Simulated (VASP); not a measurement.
# SiSe4 (Cmmm) in VASP: a series of runs

Runs on SiSe4. Level: PBE. Tasks: single point.

Program: VASP 6.6.1. These are calculated values, not measurements. Logs are shortened: lines on timing, memory, paths and dates and some standing lists are left out, and cuts for length are marked.

### 1 The cell of the first run

The structure is orthorhombic, space group Cmmm (No. 65). Conventional cell: a = 7.317 Å, b = 8.554 Å, c = 3.431 Å, α = 90.00°, β = 90.00°, γ = 90.00°. Si (site symmetry mmm) has 6 Se at 2.41 to 2.45 Å within 3.2 Å. Within 3.2 Å of Se (site symmetry 2mm) lie 2 Si at 2.45 Å and 4 Se at 3.17 Å. Within 3.2 Å of Se (site symmetry m2m) lie 1 Si at 2.41 Å and 4 Se at 3.17 Å.

The cell was generated, and may not be a known phase.

### 2 Single point, PBE

Contents of INCAR:

```
PREC     = Accurate       # precision mode
ENCUT    = 520            # plane-wave cutoff, eV
EDIFF    = 1E-7           # SCF threshold, eV
ISMEAR   = 0              # smearing method
SIGMA    = 0.1            # smearing width, eV
LREAL    = F              # projectors in reciprocal space
LASPH    = T              # aspherical terms in the spheres
NELM     = 100            # most SCF steps
ALGO     = Normal         # electronic algorithm
ISIF     = 2              # what is computed and relaxed
LWAVE    = F              # write WAVECAR
LCHARG   = F              # write CHGCAR
GGA      = PE             # functional
NBANDS   = 22             # bands
```

Contents of KPOINTS:

```
regular mesh
0
Gamma
  4 4 6
```

Contents of POSCAR:

```
SiSe4
1.0
    4.2768507061     -3.6582508875      0.0000000000
    4.2768507061      3.6582508875      0.0000000000
    0.0000000000      0.0000000000      3.4311612403
Si Se
1 4
Direct
    0.0000000000      0.0000000000      0.0000000000
    0.7607342321      0.2392657679      0.5000000000
    0.2392657679      0.7607342321      0.5000000000
    0.2821153364      0.2821153364      0.0000000000
    0.7178846636      0.7178846636      0.0000000000
```

Potentials or basis: VASP PAW PBE potentials, release 64 (Si, Se).

On the command line:

```
$ cat potpaw_PBE.64/Si/POTCAR potpaw_PBE.64/Se/POTCAR > POTCAR
$ mpirun -np 1 vasp_std > vasp.out
```

OUTCAR:

```text
PREC = Accurate
   ENCUT = 520
   EDIFF = 1E-7
   ISMEAR = 0
   LREAL = F
   LASPH = T
   NELM = 100
   ISIF = 2
   GGA = PE

 ion  position               nearest neighbor table
   1  0.000  0.000  0.000-   4 2.41   5 2.41   2 2.45   3 2.45   2 2.45   3 2.45
   2  0.761  0.239  0.500-   1 2.45   1 2.45
   3  0.239  0.761  0.500-   1 2.45   1 2.45
   4  0.282  0.282  0.000-   1 2.41
   5  0.718  0.718  0.000-   1 2.41

  LATTYP: Found a base centered orthorhombic cell.
 ALAT       =     7.3165017750
 B/A-ratio  =     1.1690971553
 C/A-ratio  =     0.4689619911

  Lattice vectors:

 A1 = (  -4.2768507061,  -3.6582508875,   0.0000000000)
 A2 = (   4.2768507061,  -3.6582508875,   0.0000000000)
 A3 = (   0.0000000000,   0.0000000000,   3.4311612403)

Analysis of symmetry for initial positions (statically):
=====================================================================
 Subroutine PRICEL returns:
 Original cell was already a primitive cell.

 Routine SETGRP: Setting up the symmetry group for a
 base centered orthorhombic supercell.

 Subroutine GETGRP returns: Found  8 space group operations
 (whereof  8 operations were pure point group operations)
 out of a pool of  8 trial point group operations.

The static configuration has the point symmetry D_2h.

Analysis of symmetry for dynamics (positions and initial velocities):
=====================================================================
 Subroutine PRICEL returns:
 Original cell was already a primitive cell.

 Routine SETGRP: Setting up the symmetry group for a
 base centered orthorhombic supercell.

 Subroutine GETGRP returns: Found  8 space group operations
 (whereof  8 operations were pure point group operations)
 out of a pool of  8 trial point group operations.

The dynamic configuration has the point symmetry D_2h.

 Subroutine INISYM returns: Found  8 space group operations
 (whereof  8 operations are pure point group operations),
 and found     1 'primitive' translations

----------------------------------------------------------------------------------------

                                     Primitive cell

  volume of cell :     107.3665

[... 86 lines left out ...]
   ISTART =      0    job   : 0-new  1-cont  2-samecut
   ICHARG =      2    charge: 1-file 2-atom 10-const
   ISPIN  =      1    spin polarized calculation?
   LNONCOLLINEAR =      F non collinear calculations
   LSORBIT =      F    spin-orbit coupling
   LASPH  =      T    aspherical Exc in radial PAW
   ENCUT  =  520.0 eV  38.22 Ry    6.18 a.u.  10.46 10.46  6.38*2*pi/ulx,y,z
   NELM   =    100;   NELMIN=  2; NELMDL= -5     # of ELM steps
   EDIFF  = 0.1E-06   stopping-criterion for ELM
   LREAL  =      F    real-space projection
   EDIFFG = 0.1E-05   stopping-criterion for IOM
   NSW    =      0    number of steps for IOM
   IBRION =     -1    ionic relax: 0-MD 1-quasi-New 2-CG
   NFREE  =      0    steps in history (QN), initial steepest desc. (CG)
   ISIF   =      2    stress and relaxation
   ISYM   =      2    0-nonsym 1-usesym 2-fastsym
   POTIM  = 0.5000    time-step for ionic-motion
   TEBEG  =    0.0;   TEEND  =   0.0 temperature during run
   PSTRESS=    0.0 pullay stress
   NELECT =      28.0000    total number of electrons
   NUPDOWN=      -1.0000    fix difference up-down
   EMIN   =  10.00;   EMAX   =-10.00  energy-range for DOS
   EFERMI =   0.00;   METHOD = LEGACY
   ISMEAR =     0;   SIGMA  =   0.10  broadening in eV -4-tet -1-fermi 0-gaus
   EFERMI_NEDOS =   21; number of points for ismear=-14 and -15
   IALGO  =     38    algorithm
   IMIX   =      4    mixing-type and parameters
     AMIX     =   0.40;   BMIX     =  1.00
     AMIX_MAG =   1.60;   BMIX_MAG =  1.00
  volume/ion in A,a.u.               =      21.47       144.91
  Fermi-wavevector in a.u.,A,eV,Ry     =   1.045935  1.976530 14.884496  1.093980
  Thomas-Fermi vector in A             =   2.180752
   LORBIT       =      0    0 simple, 1 ext, 2 COOP (PROOUT), +10 PAW based schemes
   GGA     = PE    functional components
   LHFCALC =     F    Hartree Fock is set to
   AEXX    =    0.0000 exact exchange contribution
   IVDW    =     0    specifies the selected vdW correction
   LEPSILON=     F    determine dielectric tensor
   LRPA    =     F    only Hartree local field effects (RPA)
 non-spin polarized calculation
 Gauss-broadening in eV      SIGMA  =   0.10
  energy-cutoff  :      520.00
  volume of cell :      107.37
 maximum number of plane-waves:      2919
 NGX is ok and might be reduce to    42

 number of electron      28.0000000 magnetization

 Free energy of the ion-electron system (eV)
  ---------------------------------------------------
  ext. energy  EPLUGINS =         0.00000000
  ---------------------------------------------------
  free energy    TOTEN  =       -18.37242290 eV

  energy without entropy =      -18.36027579  energy(sigma->0) =      -18.36634934

 E-fermi :   4.4105     XC(G=0):  -9.9851

 val. band max:        4.4077340343   @ k =   0.2500   0.0000   0.3333
 cond. band min:       4.4239946024   @ k =   0.5000   0.0000   0.5000
 fundamental gap:      0.0162605681
 Fermi energy:         4.4104724583

 k-point     1 :       0.0000    0.0000    0.0000
  band No.  band energies     occupation
      1     -10.6851      2.00000
      2      -8.5483      2.00000
      3      -8.1056      2.00000
      4      -7.0784      2.00000
      5      -3.5524      2.00000
      6      -0.5929      2.00000
[... 589 lines left out ...]
     21      11.5810      0.00000
     22      11.7936      0.00000

 [... further k-points ...]
[... 5 lines left out ...]
  --------------------------------------------------------------------------------------
  -------------------------------------------------------------------------------------
  Total        0.0537766      0.2648142      0.0823373      0.0000000      0.0000000      0.0000000
  in kB        0.8024816      3.9516928      1.2286796      0.0000000      0.0000000      0.0000000
  external PRESSURE =       1.9942847 kB  Pullay stress =       0.0000000 kB

 VOLUME and BASIS-vectors are now :
 -----------------------------------------------------------------------------
  energy-cutoff  :      520.00
  volume of cell :      107.37
      direct lattice vectors                 reciprocal lattice vectors
     4.276850706 -3.658250887  0.000000000     0.116908453 -0.136677340  0.000000000
     4.276850706  3.658250887  0.000000000     0.116908453  0.136677340  0.000000000
     0.000000000  0.000000000  3.431161240     0.000000000  0.000000000  0.291446519

 POSITION                                       TOTAL-FORCE (eV/Angst)
 -----------------------------------------------------------------------------------
      0.00000      0.00000      0.00000         0.000000     -0.000000     -0.000000
      4.27685     -1.90766      1.71558         0.000000      0.051254      0.000000
      4.27685      1.90766      1.71558         0.000000     -0.051254     -0.000000
      2.41313      0.00000      0.00000        -0.003890     -0.000000     -0.000000
      6.14057      0.00000      0.00000         0.003890     -0.000000      0.000000
 -----------------------------------------------------------------------------------
    total drift:                               -0.000000     -0.000000     -0.000000

  FREE ENERGIE OF THE ION-ELECTRON SYSTEM (eV)
  ---------------------------------------------------
  free  energy   TOTEN  =       -18.3724229005 eV

  energy  without entropy=      -18.3602757874  energy(sigma->0) =      -18.36634934
```

It took 48 s on 1 thread of Oxide Virtual Turin-like, shared host; peak memory 0.19 GiB.

What came out:

- Free energy: -18.3724 eV
- Pressure: 0.2 GPa
- Largest force: 0.051 eV/Å
- Band gap on the k mesh: zero (bands 14 and 15 overlap by 2.09 eV)

Forces on the atoms (eV/Å):
```
Si   0.000  0.000  0.000
Se   0.000  0.051  0.000
Se   0.000 -0.051  0.000
Se  -0.004  0.000  0.000
Se   0.004  0.000  0.000
```

### 3 Single point, PBE

This run uses another cell than the first one, of 23.21 Å³/atom.

INCAR: that of step 2 with these lines changed.

```diff
@@ -2,3 +2,3 @@
 ENCUT    = 520            # plane-wave cutoff, eV
-EDIFF    = 1E-7           # SCF threshold, eV
+EDIFF    = 1E-6           # SCF threshold, eV
 ISMEAR   = 0              # smearing method
@@ -7,3 +7,3 @@
 LASPH    = T              # aspherical terms in the spheres
-NELM     = 100            # most SCF steps
+NELM     = 80             # most SCF steps
 ALGO     = Normal         # electronic algorithm
```

Contents of KPOINTS:

```
Automatic mesh
0
Gamma
  4 4 6
```

Contents of POSCAR:

```
SiSe4
1.0
    3.9482889200     -4.1459774000      0.0000000000
    3.9482889200      4.1459774000      0.0000000000
    0.0000000000      0.0000000000      3.5454429300
Si Se
1 4
Direct
    0.0000000000      0.0000000000      0.0000000000
    0.8105999900      0.1894000100      0.5000000000
    0.1894000100      0.8105999900      0.5000000000
    0.2852000000      0.2852000000      0.0000000000
    0.7148000000      0.7148000000      0.0000000000
```

Potentials or basis: VASP PAW PBE potentials, release 64 (Si, Se).

On the command line:

```
$ cat potpaw_PBE.64/Si/POTCAR potpaw_PBE.64/Se/POTCAR > POTCAR
$ mpirun -np 1 vasp_std > vasp.out
```

OUTCAR:

```text
PREC = Accurate
   ENCUT = 520
   EDIFF = 1E-6
   ISMEAR = 0
   LREAL = F
   LASPH = T
   NELM = 80
   ISIF = 2
   GGA = PE

 ion  position               nearest neighbor table
   1  0.000  0.000  0.000-   4 2.25   5 2.25   2 2.37   3 2.37   2 2.37   3 2.37
   2  0.811  0.189  0.500-   1 2.37   1 2.37
   3  0.189  0.811  0.500-   1 2.37   1 2.37
   4  0.285  0.285  0.000-   1 2.25
   5  0.715  0.715  0.000-   1 2.25

  LATTYP: Found a base centered orthorhombic cell.
 ALAT       =     7.8965778400
 B/A-ratio  =     1.0500694058
 C/A-ratio  =     0.4489847377

  Lattice vectors:

 A1 = (   3.9482889200,  -4.1459774000,   0.0000000000)
 A2 = (   3.9482889200,   4.1459774000,   0.0000000000)
 A3 = (   0.0000000000,   0.0000000000,   3.5454429300)

Analysis of symmetry for initial positions (statically):
=====================================================================
 Subroutine PRICEL returns:
[... 171 lines left out ...]
  ---------------------------------------------------
  ext. energy  EPLUGINS =         0.00000000
  ---------------------------------------------------
  free energy    TOTEN  =       -17.69740578 eV

  energy without entropy =      -17.67039479  energy(sigma->0) =      -17.68390028

 E-fermi :   3.5286     XC(G=0):  -9.4883

 val. band max:        3.5198846072   @ k =   0.2500   0.2500   0.1667
 cond. band min:       3.5360210100   @ k =   0.5000   0.5000   0.0000
 fundamental gap:      0.0161364028
 Fermi energy:         3.5285715961

 k-point     1 :       0.0000    0.0000    0.0000
  band No.  band energies     occupation
      1     -11.7953      2.00000
      2      -9.2255      2.00000
      3      -9.1114      2.00000
      4      -8.1311      2.00000
      5      -3.6738      2.00000
      6      -0.7955      2.00000
[... 589 lines left out ...]
     21      10.5405      0.00000
     22      10.6938      0.00000

 [... further k-points ...]
[... 5 lines left out ...]
  --------------------------------------------------------------------------------------
  -------------------------------------------------------------------------------------
  Total        5.3606048      3.4505812      1.5086807      0.0000000      0.0000000      0.0000000
  in kB       73.9925543     47.6284540     20.8243559      0.0000000      0.0000000      0.0000000
  external PRESSURE =      47.4817881 kB  Pullay stress =       0.0000000 kB

 VOLUME and BASIS-vectors are now :
 -----------------------------------------------------------------------------
  energy-cutoff  :      520.00
  volume of cell :      116.07
      direct lattice vectors                 reciprocal lattice vectors
     3.948288920 -4.145977400  0.000000000     0.126637136 -0.120598824  0.000000000
     3.948288920  4.145977400  0.000000000     0.126637136  0.120598824  0.000000000
     0.000000000  0.000000000  3.545442930     0.000000000  0.000000000  0.282052206

 POSITION                                       TOTAL-FORCE (eV/Angst)
 -----------------------------------------------------------------------------------
      0.00000      0.00000      0.00000         0.000000     -0.000000     -0.000000
      3.94829     -2.57548      1.77272         0.000000      1.702433     -0.000000
      3.94829      2.57548      1.77272         0.000000     -1.702433      0.000000
      2.25210      0.00000      0.00000         1.097778     -0.000000      0.000000
      5.64447      0.00000      0.00000        -1.097778     -0.000000     -0.000000
 -----------------------------------------------------------------------------------
    total drift:                               -0.000000     -0.000000      0.000000

  FREE ENERGIE OF THE ION-ELECTRON SYSTEM (eV)
  ---------------------------------------------------
  free  energy   TOTEN  =       -17.6974057783 eV

  energy  without entropy=      -17.6703947891  energy(sigma->0) =      -17.68390028
```

OSZICAR:

```text
N       E                     dE             d eps       ncg     rms          rms(c)
DAV:   1     0.130765180489E+03    0.13077E+03   -0.11624E+04  1232   0.107E+03
DAV:   2    -0.875441367291E+01   -0.13952E+03   -0.13509E+03  1696   0.179E+02
DAV:   3    -0.178052464892E+02   -0.90508E+01   -0.89645E+01  1556   0.476E+01
DAV:   4    -0.179057684910E+02   -0.10052E+00   -0.10045E+00  1506   0.591E+00
DAV:   5    -0.179070444450E+02   -0.12760E-02   -0.12757E-02  1526   0.669E-01    0.804E+00
DAV:   6    -0.177257361426E+02    0.18131E+00   -0.30324E-01  1454   0.292E+00    0.440E+00
DAV:   7    -0.177000272716E+02    0.25709E-01   -0.16462E-01  1564   0.195E+00    0.116E+00
DAV:   8    -0.176978655518E+02    0.21617E-02   -0.25686E-02  1460   0.808E-01    0.450E-01
DAV:   9    -0.176974478586E+02    0.41769E-03   -0.40341E-03  1508   0.329E-01    0.190E-01
DAV:  10    -0.176974050598E+02    0.42799E-04   -0.60086E-04  1448   0.135E-01    0.700E-02
DAV:  11    -0.176974041221E+02    0.93761E-06   -0.10025E-04  1556   0.535E-02    0.151E-02
DAV:  12    -0.176974060441E+02   -0.19219E-05   -0.17682E-05  1502   0.225E-02    0.106E-02
DAV:  13    -0.176974057783E+02    0.26572E-06   -0.12825E-06  1048   0.642E-03
   1 F= -.17697406E+02 E0= -.17683900E+02  d E =-.270110E-01
```

stdout:

```text
POSCAR found type information on POSCAR SiSe
 POSCAR found :  2 types and       5 ions
 scaLAPACK will be used
 LDA part: xc-table for (Slater+PW92), standard interpolation
 POSCAR, INCAR and KPOINTS ok, starting setup
 FFT: planning ... GRIDC
 FFT: planning ... GRID_SOFT
 FFT: planning ... GRID
 WAVECAR not read
 entering main loop
```

It took 62 s on 1 thread of Oxide Virtual Turin-like, shared host; peak memory 0.23 GiB.

Results:

| Property | Result |
| --- | --- |
| Free energy | -17.6974 eV |
| Pressure | 4.7 GPa |
| Largest force | 1.702 eV/Å |
| Band gap on the k mesh | zero (bands 14 and 15 overlap by 1.73 eV) |

Forces on the atoms (eV/Å):
```
Si   0.000  0.000  0.000
Se   0.000  1.702  0.000
Se   0.000 -1.702  0.000
Se   1.098  0.000  0.000
Se  -1.098  0.000  0.000
```

Levels at points of the mesh, in eV from the Fermi level:
| k point | band 11 | band 12 | band 13 | band 14 | band 15 | band 16 | band 17 | band 18 |
| --- | --- | --- | --- | --- | --- | --- | --- | --- |
| (0.00, 0.00, 0.00) | -0.94 | 0.18 | 0.62 | 0.96 | 0.99 | 1.33 | 1.46 | 3.59 |
| (0.50, 0.00, 0.00) | -1.69 | -1.13 | 0.02 | 0.66 | 0.79 | 0.94 | 2.80 | 3.98 |
| (0.50, 0.50, 0.00) | -1.47 | -1.22 | -1.09 | -0.16 | 0.01 | 0.41 | 2.26 | 4.57 |
| (0.00, 0.00, 0.50) | -2.42 | -1.96 | -1.90 | -0.82 | -0.77 | -0.37 | 2.79 | 6.68 |
| (0.50, 0.00, 0.50) | -2.13 | -1.18 | -0.62 | -0.27 | -0.27 | 0.46 | 3.35 | 5.37 |
| (0.50, 0.50, 0.50) | -0.98 | -0.66 | -0.55 | -0.47 | -0.27 | 0.66 | 1.86 | 5.46 |

Caveat: the stress differs along the axes, from 2 to 7 GPa; forces of over 1 eV/Å act on the atoms, so gaps and moduli don't describe the material at rest.
